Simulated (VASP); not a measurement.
A run of VASP 6.6.1:

Contents of INCAR:

```
SYSTEM = W
PREC = Accurate
ENCUT = 500
EDIFF = 1E-6
ISMEAR = -1
SIGMA = 0.15
LREAL = .False.
LASPH = .True.
NELM = 120
ALGO = Normal
ISIF = 2
LWAVE = .False.
LCHARG = .False.
GGA = CA
NBANDS = 13
GGA_COMPAT = .False.
```

KPOINTS

```
Automatic mesh
0
Gamma
  16 16 16
  0 0 0
```

The input POSCAR:

```
W
1.0
   -1.5676922786      1.5676922786      1.5676922786
    1.5676922786     -1.5676922786      1.5676922786
    1.5676922786      1.5676922786     -1.5676922786
W
1
Direct
    0.0000000000      0.0000000000      0.0000000000
```

Potentials or basis: VASP PAW LDA potentials, release 64 (W_sv).

Run with:

```bash
$ cat potpaw_LDA.64/W_sv/POTCAR > POTCAR
$ mpirun -np 1 vasp_std > vasp.out
```

Hardware: 1 thread of Intel Xeon 8481C (shared host).

Question: How long does it take, and how much memory?

Answer: It took 24 s on 1 thread of Intel Xeon 8481C, on a shared host, peak memory 0.14 GiB. Counts: scf iterations 11, k points 145.
